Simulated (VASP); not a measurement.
# Si3Sn (R3m) in VASP: notebook

Aim: see how the results for Si3Sn move with the level of theory and the settings. Levels: r2SCAN, PBE. Tasks: single point, relaxation of cell and atoms.

All numbers are computed with VASP 6.6.1; they aren't measurements. Logs are shortened: lines on timing, memory, paths and dates and some standing lists are left out, and cuts for length are marked.

### 1 The cell of the first run

Symmetry: R3m, No. 160, trigonal system. The conventional cell has a = 4.048 Å, b = 4.048 Å, c = 19.901 Å, α = 90.00°, β = 90.00°, γ = 120.00°. Within 3.2 Å of Si (site symmetry 3m) lie 3 Si at 2.44 Å and 1 Sn at 2.60 Å. Si (site symmetry 3m) has 1 Si at 2.35 Å and 3 Sn at 2.53 Å within 3.1 Å. Si (site symmetry 3m) has 4 Si at 2.35 to 2.44 Å within 3.1 Å. Sn (site symmetry 3m) has 4 Si at 2.53 to 2.60 Å within 3.3 Å.

### 2 Single point, r2SCAN

Input file POSCAR:

```
Si3Sn
1.0
    2.0239181890      1.1685097112      6.6336726427
   -2.0239181890      1.1685097112      6.6336726427
    0.0000000000     -2.3370194224      6.6336726428
Si Sn
3 1
Direct
    1.0061337068      0.0061337068      0.0061337068
    0.4931881578      0.4931881578      0.4931881578
    0.3753444186      0.3753444186      0.3753444186
    0.8753337168      0.8753337168      0.8753337168
```

Input file INCAR.step1:

```
PREC = Accurate
ENCUT = 520
ISMEAR = 0
SIGMA = 0.01
LREAL = F
LASPH = T
NELM = 80
NBANDS = 21
GGA = PE
ALGO = Normal
EDIFF = 1E-4
LWAVE = T
LCHARG = F
```

Input file INCAR.step2:

```
PREC = Accurate
ENCUT = 520
EDIFF = 1E-6
ISMEAR = 0
SIGMA = 0.01
LREAL = F
LASPH = T
NELM = 80
ALGO = Normal
ISIF = 2
LWAVE = F
LCHARG = F
METAGGA = R2SCAN
LMIXTAU = T
NBANDS = 21
ISTART = 1
```

Input file KPOINTS:

```
Automatic mesh
0
Gamma
  8 8 8
```

Potentials or basis: VASP PAW PBE potentials, release 64 (Si, Sn_d).

Started as:

```
$ cat potpaw_PBE.64/Si/POTCAR potpaw_PBE.64/Sn_d/POTCAR > POTCAR
$ cp INCAR.step1 INCAR
$ mpirun -np 1 vasp_std > vasp.out
$ cp INCAR.step2 INCAR
$ mpirun -np 1 vasp_std > vasp.out
```

OUTCAR:

```text
PREC = Accurate
   ENCUT = 520
   EDIFF = 1E-6
   ISMEAR = 0
   LREAL = F
   LASPH = T
   NELM = 80
   ISIF = 2
   METAGGA = R2SCAN
   ISTART = 1

 ion  position               nearest neighbor table
   1  0.006  0.006  0.006-   3 2.44   3 2.44   3 2.44   4 2.60
   2  0.493  0.493  0.493-   3 2.35   4 2.53   4 2.53   4 2.53
   3  0.375  0.375  0.375-   2 2.35   1 2.44   1 2.44   1 2.44
   4  0.875  0.875  0.875-   2 2.53   2 2.53   2 2.53   1 2.60

  LATTYP: Found a trigonal (rhomboedric) cell.
 ALAT       =     7.0332974138
 COS(alpha) =     0.8343856604

  Lattice vectors:

 A1 = (   2.0239181890,   1.1685097112,   6.6336726427)
 A2 = (  -2.0239181890,   1.1685097112,   6.6336726427)
 A3 = (   0.0000000000,  -2.3370194224,   6.6336726428)

Analysis of symmetry for initial positions (statically):
=====================================================================
 Subroutine PRICEL returns:
 Original cell was already a primitive cell.

 Routine SETGRP: Setting up the symmetry group for a
 trigonal (rhombohedral) supercell.

 Subroutine GETGRP returns: Found  6 space group operations
 (whereof  6 operations were pure point group operations)
 out of a pool of 12 trial point group operations.

The static configuration has the point symmetry C_3v.

Analysis of symmetry for dynamics (positions and initial velocities):
=====================================================================
 Subroutine PRICEL returns:
 Original cell was already a primitive cell.

 Routine SETGRP: Setting up the symmetry group for a
 trigonal (rhombohedral) supercell.

 Subroutine GETGRP returns: Found  6 space group operations
 (whereof  6 operations were pure point group operations)
 out of a pool of 12 trial point group operations.

The dynamic configuration has the point symmetry C_3v.

 Subroutine INISYM returns: Found  6 space group operations
 (whereof  6 operations are pure point group operations),
 and found     1 'primitive' translations

----------------------------------------------------------------------------------------

                                     Primitive cell

  volume of cell :      94.1305

  direct lattice vectors                    reciprocal lattice vectors
     2.023918189  1.168509711  6.633672643     0.247045559  0.142631820  0.050248686
    -2.023918189  1.168509711  6.633672643    -0.247045559  0.142631820  0.050248686
     0.000000000 -2.337019422  6.633672643     0.000000000 -0.285263640  0.050248686

  length of vectors
     7.033297414  7.033297414  7.033297414     0.289655441  0.289655441  0.289655441

  position of ions in fractional coordinates (direct lattice)
     0.006133707  0.006133707  0.006133707
     0.493188158  0.493188158  0.493188158
     0.375344419  0.375344419  0.375344419
     0.875333717  0.875333717  0.875333717

  ion indices of the primitive-cell ions
   primitive index   ion index
                 1           1
                 2           2
                 3           3
                 4           4

----------------------------------------------------------------------------------------

 KPOINTS: Automatic mesh

Automatic generation of k-mesh.
 Grid dimensions read from file:
 generate k-points for:    8    8    8

 Generating k-lattice:

  Cartesian coordinates                     Fractional coordinates (reciprocal lattice)
     0.030880695  0.017828977  0.006281086     0.125000000  0.000000000  0.000000000
    -0.030880695  0.017828977  0.006281086     0.000000000  0.125000000  0.000000000
     0.000000000 -0.035657955  0.006281086     0.000000000  0.000000000  0.125000000

  Length of vectors
     0.036206930  0.036206930  0.036206930

  Shift w.r.t. Gamma in fractional coordinates (k-lattice)
     0.000000000  0.000000000  0.000000000

 Subroutine IBZKPT returns following result:
 ===========================================

 Found     65 irreducible k-points:

 Following reciprocal coordinates:
            Coordinates               Weight
  0.000000  0.000000  0.000000      1.000000
  0.125000  0.000000  0.000000      6.000000
  0.250000  0.000000  0.000000      6.000000
  0.375000 -0.000000  0.000000      6.000000
  0.500000  0.000000  0.000000      3.000000
  0.125000  0.125000  0.000000      6.000000
[... 16 lines left out ...]
  0.250000  0.125000  0.125000      6.000000
  0.375000  0.125000  0.125000      6.000000
 [... further k-points ...]
   k-points           NKPTS =     65   k-points in BZ     NKDIM =     65   number of bands    NBANDS=     21
   number of dos      NEDOS =    301   number of ions     NIONS =      4
   total plane-waves  NPLWV = 157464
   dimension x,y,z NGX =    54 NGY =   54 NGZ =   54
   dimension x,y,z NGXF=   108 NGYF=  108 NGZF=  108
   ions per type =               3   1
   NGX,Y,Z   is equivalent  to a cutoff of  12.76, 12.76, 12.76 a.u.
   NGXF,Y,Z  is equivalent  to a cutoff of  25.53, 25.53, 25.53 a.u.
 SYSTEM =  unknown system
[... 40 lines left out ...]
 non-spin polarized calculation
 Gauss-broadening in eV      SIGMA  =   0.01
  energy-cutoff  :      520.00
  volume of cell :       94.13
 maximum number of plane-waves:      2574
 NGX is ok and might be reduce to    54

 number of electron      26.0000003 magnetization

 Free energy of the ion-electron system (eV)
  ---------------------------------------------------
  ext. energy  EPLUGINS =         0.00000000
  ---------------------------------------------------
  free energy    TOTEN  =       -50.49591142 eV

  energy without entropy =      -50.49591142  energy(sigma->0) =      -50.49591142

 E-fermi :   6.0856     XC(G=0):  -9.8080

 val. band max:        6.0287125265   @ k =   0.0000   0.0000   0.0000
 cond. band min:       6.4146014865   @ k =  -0.3750  -0.3750   0.2500
 fundamental gap:      0.3858889600
 Fermi energy:         6.0855553095

 k-point     1 :       0.0000    0.0000    0.0000
  band No.  band energies     occupation
      1     -15.9919      2.00000
      2     -15.9919      2.00000
      3     -15.9868      2.00000
      4     -15.9171      2.00000
      5     -15.9171      2.00000
      6      -6.3805      2.00000
[... 13 lines left out ...]
     20       9.4008      0.00000
     21      13.0172      0.00000

 k-point     2 :       0.1250    0.0000    0.0000
  band No.  band energies     occupation
      1     -15.9955      2.00000
      2     -15.9883      2.00000
      3     -15.9820      2.00000
      4     -15.9186      2.00000
      5     -15.9160      2.00000
      6      -6.2009      2.00000
[... 13 lines left out ...]
     20      10.0110      0.00000
     21      12.8905      0.00000

 k-point     3 :       0.2500    0.0000    0.0000
  band No.  band energies     occupation
      1     -16.0021      2.00000
      2     -15.9803      2.00000
      3     -15.9730      2.00000
      4     -15.9219      2.00000
      5     -15.9122      2.00000
      6      -5.6716      2.00000
[... 13 lines left out ...]
     20      11.3329      0.00000
     21      12.3004      0.00000

 k-point     4 :       0.3750   -0.0000    0.0000
  band No.  band energies     occupation
      1     -16.0082      2.00000
      2     -15.9738      2.00000
      3     -15.9654      2.00000
      4     -15.9242      2.00000
      5     -15.9071      2.00000
      6      -4.8342      2.00000
[... 13 lines left out ...]
     20      12.2943      0.00000
     21      12.3531      0.00000

 k-point     5 :       0.5000    0.0000    0.0000
  band No.  band energies     occupation
      1     -16.0107      2.00000
      2     -15.9715      2.00000
      3     -15.9626      2.00000
      4     -15.9248      2.00000
      5     -15.9045      2.00000
      6      -3.9890      2.00000
[... 13 lines left out ...]
     20      11.5983      0.00000
     21      12.0986      0.00000
[... 382 lines left out ...]
     20      15.2862      0.00000
     21      15.2964      0.00000

 k-point    22 :       0.1250    0.1250    0.1250
  band No.  band energies     occupation
      1     -15.9919      2.00000
      2     -15.9919      2.00000
      3     -15.9868      2.00000
      4     -15.9171      2.00000
      5     -15.9171      2.00000
      6      -6.3327      2.00000
[... 13 lines left out ...]
     20       9.4415      0.00000
     21      13.1243      0.00000

 k-point    23 :       0.2500    0.1250    0.1250
  band No.  band energies     occupation
      1     -15.9955      2.00000
      2     -15.9883      2.00000
      3     -15.9819      2.00000
      4     -15.9186      2.00000
      5     -15.9160      2.00000
      6      -6.1214      2.00000
[... 13 lines left out ...]
     20      10.0744      0.00000
     21      12.5382      0.00000

 k-point    24 :       0.3750    0.1250    0.1250
  band No.  band energies     occupation
      1     -16.0021      2.00000
      2     -15.9804      2.00000
      3     -15.9730      2.00000
      4     -15.9219      2.00000
      5     -15.9123      2.00000
      6      -5.5597      2.00000
[... 13 lines left out ...]
     20      11.3394      0.00000
     21      12.1791      0.00000

 [... further k-points ...]
[... 5 lines left out ...]
  --------------------------------------------------------------------------------------
  -------------------------------------------------------------------------------------
  Total       -0.1252588     -0.1252588     -0.0422248      0.0000000      0.0000000      0.0000000
  in kB       -2.1320048     -2.1320048     -0.7187003      0.0000000      0.0000000      0.0000000
  external PRESSURE =      -1.6609033 kB  Pullay stress =       0.0000000 kB

 VOLUME and BASIS-vectors are now :
 -----------------------------------------------------------------------------
  energy-cutoff  :      520.00
  volume of cell :       94.13
      direct lattice vectors                 reciprocal lattice vectors
     2.023918189  1.168509711  6.633672643     0.247045559  0.142631820  0.050248686
    -2.023918189  1.168509711  6.633672643    -0.247045559  0.142631820  0.050248686
     0.000000000 -2.337019422  6.633672643     0.000000000 -0.285263640  0.050248686

 POSITION                                       TOTAL-FORCE (eV/Angst)
 -----------------------------------------------------------------------------------
      0.00000      0.00000      0.12207         0.000000     -0.000000     -0.003189
      0.00000      0.00000      9.81495         0.000000      0.000000     -0.005679
      0.00000      0.00000      7.46974         0.000000     -0.000000      0.006253
      0.00000      0.00000     17.42003         0.000000     -0.000000      0.002614
 -----------------------------------------------------------------------------------
    total drift:                               -0.000000      0.000000     -0.000680

  FREE ENERGIE OF THE ION-ELECTRON SYSTEM (eV)
  ---------------------------------------------------
  free  energy   TOTEN  =       -50.4959114168 eV

  energy  without entropy=      -50.4959114168  energy(sigma->0) =      -50.49591142
```

Wall time 13 min (1 thread of Intel Xeon Platinum 8488C (Sapphire Rapids), shared host); peak memory 0.49 GiB.

Results:

```
Free energy            : -50.4959 eV
Pressure               : -0.2 GPa
Largest force          : 0.006 eV/Å
Band gap on the k mesh : 0.39 eV (least direct gap 0.63 eV)
```

Forces on the atoms (eV/Å):
```
Si   0.000  0.000 -0.003
Si   0.000  0.000 -0.006
Si   0.000  0.000  0.006
Sn   0.000  0.000  0.003
```

Stress tensor (GPa, compression positive):
```
-0.21  0.00  0.00
 0.00 -0.21  0.00
 0.00  0.00 -0.07
```

Caveat: the PAW data sets were made with another functional, which shifts forces and pressure a little; spin-orbit coupling is left out, which moves the levels of the heavy elements.

### 3 Relaxation of cell and atoms, PBE

This run uses another cell than the first one, of 20.24 Å³/atom.

Input file INCAR:

```
SYSTEM = Si3Sn
PREC = Accurate
ENCUT = 600
EDIFF = 1E-7
ISMEAR = -1
SIGMA = 0.02
LREAL = .FALSE.
LASPH = .TRUE.
NELM = 100
ALGO = Normal
ISIF = 3
LWAVE = .FALSE.
LCHARG = .FALSE.
GGA = PE
IBRION = 2
NSW = 80
EDIFFG = -0.005
```

Input file KPOINTS:

```
regular mesh
0
G
  8 8 8
  0 0 0
```

Input file POSCAR:

```
Si3Sn
1.0
    1.9269319310      1.1125146691      6.2933333333
   -1.9269319310      1.1125146691      6.2933333333
    0.0000000000     -2.2250293381      6.2933333333
Si Sn
3 1
Direct
    1.0000000000      0.0000000000      0.0000000000
    0.5000000000      0.5000000000      0.5000000000
    0.3750000000      0.3750000000      0.3750000000
    0.8750000000      0.8750000000      0.8750000000
```

Potentials or basis: VASP PAW PBE potentials, release 64 (Si, Sn_d).

Started as:

```
$ cat potpaw_PBE.64/Si/POTCAR potpaw_PBE.64/Sn_d/POTCAR > POTCAR
$ mpirun -np 1 vasp_std > vasp.out
```

Wall time 23 min (1 thread of Intel Xeon Platinum 8488C (Sapphire Rapids), shared host); peak memory 0.51 GiB.

Results (log left out):

```yaml
Free_energy: -19.5445 eV
Relaxed_volume: 23.96 Å³/atom
Relaxed_cell: a = 7.082 Å, b = 7.082 Å, c = 7.082 Å, α = 33.41°, β = 33.41°, γ = 33.41°
Space_group_after_relaxing_to_0.1_Å: R3m (No. 160)
Energy_gained_by_relaxing: 259.2 meV/atom
Ionic_steps: 11
Pressure_after_relaxing: 0.0 GPa
Largest_force_after_relaxing: 0.004 eV/Å
Band_gap_on_the_k_mesh: 0.19 eV (least direct gap 0.28 eV)
```

Forces on the atoms (eV/Å):
```
Si   0.000  0.000 -0.002
Si   0.000  0.000  0.001
Si   0.000  0.000  0.004
Sn   0.000  0.000 -0.003
```

The path:
| step | energy change (eV) | largest force (eV/Å) | pressure (GPa) | volume (Å³) |
| --- | --- | --- | --- | --- |
| 1 | 0.0000 | 2.5413 | 18.81 | 80.95 |
| 2 | -0.5996 | 0.2223 | -7.42 | 112.10 |
| 3 | -0.9932 | 0.7637 | -1.06 | 97.80 |
| 4 | -0.9934 | 0.7884 | -0.81 | 97.44 |
| 5 | -1.0282 | 0.2970 | -0.18 | 96.33 |
| 6 | -1.0334 | 0.1929 | 0.22 | 95.72 |
| 7 | -1.0361 | 0.1109 | -0.03 | 95.97 |
| 8 | -1.0365 | 0.0844 | 0.03 | 95.90 |
| 9 | -1.0368 | 0.0266 | -0.04 | 95.97 |
| 10 | -1.0368 | 0.0091 | -0.07 | 96.00 |
| 11 | -1.0368 | 0.0039 | 0.03 | 95.86 |

Final structure:
```cif
data_structure
_symmetry_space_group_name_H-M 'P 1'
_symmetry_Int_Tables_number 1
_cell_length_a 7.0815
_cell_length_b 7.0815
_cell_length_c 7.0815
_cell_angle_alpha 33.406
_cell_angle_beta 33.406
_cell_angle_gamma 33.406
_cell_volume 95.86
loop_
_atom_site_label
_atom_site_type_symbol
_atom_site_fract_x
_atom_site_fract_y
_atom_site_fract_z
_atom_site_occupancy
Si1 Si 0.00629 0.00629 0.00629 1
Si2 Si 0.49296 0.49296 0.49296 1
Si3 Si 0.37535 0.37535 0.37535 1
Sn1 Sn 0.87539 0.87539 0.87539 1
```

Levels at points of the mesh, in eV from the valence-band top:
```tsv
k point	band 10	band 11	band 12	band 13	band 14	band 15	band 16	band 17
(0.00, 0.00, 0.00)	-1.77	-0.46	0.00	0.00	0.28	1.48	1.94	1.94
(0.50, 0.00, 0.00)	-3.75	-3.57	-2.85	-1.95	0.64	1.76	3.68	3.84
(0.50, 0.50, 0.00)	-3.15	-3.08	-1.52	-1.34	0.19	0.46	0.79	2.95
(0.50, 0.50, 0.50)	-1.64	-1.64	-0.47	-0.47	0.35	1.83	2.57	2.57
```

Caveat: the volume moved by over 15 % at a fixed basis, so the end points are rough; spin-orbit coupling is left out, which moves the levels of the heavy elements.

### 4 Relaxation of cell and atoms, r2SCAN

This run uses another cell than the first one, of 23.98 Å³/atom.

Input file POSCAR:

```
Si3Sn
1.0
    2.0358513657      1.1753993341      6.6819837083
   -2.0358513657      1.1753993341      6.6819837083
    0.0000000000     -2.3507986681      6.6819837083
Si Sn
3 1
Direct
    1.0062959829      0.0062959829      0.0062959829
    0.4929565798      0.4929565798      0.4929565798
    0.3753514302      0.3753514302      0.3753514302
    0.8753960071      0.8753960071      0.8753960071
```

Input file INCAR.step1:

```
SYSTEM = Si3Sn
ALGO = Normal
EDIFF = 1E-4
ENCUT = 600
GGA = PE
ISMEAR = -1
LASPH = .True.
LCHARG = .False.
LREAL = .False.
LWAVE = .True.
NELM = 80
PREC = Accurate
SIGMA = 0.02
```

Input file INCAR.step2:

```
SYSTEM = Si3Sn
ALGO = Normal
EDIFF = 1E-7
EDIFFG = -0.005
ENCUT = 600
IBRION = 2
ISIF = 3
ISMEAR = -1
ISTART = 1
LASPH = .True.
LCHARG = .False.
LMIXTAU = .True.
LREAL = .False.
LWAVE = .False.
METAGGA = R2SCAN
NELM = 80
NSW = 80
PREC = Accurate
SIGMA = 0.02
```

Input file KPOINTS:

```
k-points
0
Gamma
  6 6 6
  0 0 0
```

Started as:

```
$ cat potpaw_PBE.64/Si/POTCAR potpaw_PBE.64/Sn_d/POTCAR > POTCAR
$ cp INCAR.step1 INCAR
$ mpirun -np 1 vasp_std > vasp.out
$ cp INCAR.step2 INCAR
$ mpirun -np 1 vasp_std > vasp.out
```

It took 33 min on 1 thread of Intel Xeon Platinum 8488C (Sapphire Rapids), shared host; peak memory 0.6 GiB.

It converged, with:

```
Free energy                           : -50.4774 eV
Relaxed volume                        : 23.49 Å³/atom
Relaxed cell                          : a = 7.029 Å, b = 7.029 Å, c = 7.029 Å, α = 33.45°, β = 33.45°, γ = 33.45°
Space group after relaxing (to 0.1 Å) : R3m (No. 160)
Energy gained by relaxing             : 2.6 meV/atom
Ionic steps                           : 8
Pressure after relaxing               : 0.0 GPa
Band gap on the k mesh                : 0.40 eV (least direct gap 0.64 eV)
```

Forces on the atoms (eV/Å):
```
Si   0.000  0.000  0.001
Si   0.000  0.000  0.002
Si   0.000  0.000  0.000
Sn   0.000  0.000 -0.003
```

The path:
```
step  energy change (eV)  largest force (eV/Å)  pressure (GPa)  volume (Å³)
   1              0.0000                0.0726           -1.58        95.94
   2             -0.0060                0.0710            1.11        92.69
   3             -0.0103                0.0337            0.01        93.94
   4             -0.0103                0.0346           -0.03        93.98
   5             -0.0104                0.0089           -0.02        93.98
   6             -0.0104                0.0059           -0.03        93.98
   7             -0.0104                0.0048            0.02        93.93
   8             -0.0104                0.0025            0.00        93.95
```

Final structure:
```yaml
crystal:
  lattice:
    - [2.02259, 1.16775, 6.62942]
    - [-2.02259, 1.16775, 6.62942]
    - [0.00000, -2.33549, 6.62942]
  atoms:
    - { symbol: Si, position: [0.00615, 0.00615, 0.00615] }
    - { symbol: Si, position: [0.49317, 0.49317, 0.49317] }
    - { symbol: Si, position: [0.37534, 0.37534, 0.37534] }
    - { symbol: Sn, position: [0.87534, 0.87534, 0.87534] }
```

Levels at points of the mesh, in eV from the valence-band top:
| k point | band 9 | band 10 | band 11 | band 12 | band 13 | band 14 | band 15 | band 16 | band 17 |
| --- | --- | --- | --- | --- | --- | --- | --- | --- | --- |
| (0.00, 0.00, 0.00) | -1.88 | -1.88 | -0.45 | 0.00 | 0.00 | 0.64 | 2.05 | 2.11 | 2.11 |
| (0.50, 0.00, 0.00) | -6.72 | -3.98 | -3.79 | -3.04 | -2.12 | 0.82 | 1.99 | 4.05 | 4.23 |
| (0.50, 0.50, 0.00) | -7.30 | -3.37 | -3.30 | -1.63 | -1.44 | 0.40 | 0.62 | 1.11 | 3.17 |
| (0.50, 0.50, 0.50) | -4.21 | -1.73 | -1.73 | -0.52 | -0.52 | 0.70 | 2.19 | 2.81 | 2.81 |

Caveat: the PAW data sets were made with another functional, which shifts forces and pressure a little; spin-orbit coupling is left out, which moves the levels of the heavy elements. A k mesh can miss the band edges.

### 5 The runs side by side

```tsv
task	level	cell	k mesh	cutoff (eV)	smearing	gap on the mesh (eV)	pressure (GPa)	relaxed volume (Å³/atom)
single point	r2SCAN	a = 7.033 Å, angles 33.4°, 4 atoms, atomic positions A	8 × 8 × 8	520	gaussian 0.01 eV	0.39	-0.2	-
relaxation of cell and atoms	PBE	relaxed from a = 6.675 Å, angles 33.6°, 4 atoms, atomic positions B	8 × 8 × 8	600	fermi-dirac 0.02 eV	0.19	0.0	23.96
relaxation of cell and atoms	r2SCAN	relaxed from a = 7.083 Å, angles 33.4°, 4 atoms, atomic positions C	6 × 6 × 6	600	fermi-dirac 0.02 eV	0.40	0.0	23.49
```

Alike in all rows: potentials or basis VASP PAW PBE potentials, release 64 (Si, Sn_d); no spin polarisation.

Caveats: spin-orbit coupling is left out, which moves the levels of the heavy elements; the PAW data sets were made with another functional, which shifts forces and pressure a little (at least some runs); the volume moved by over 15 % at a fixed basis, so the end points are rough (at least some runs).

Total energies depend on the potentials used, so only differences within one code and one set of settings carry meaning.
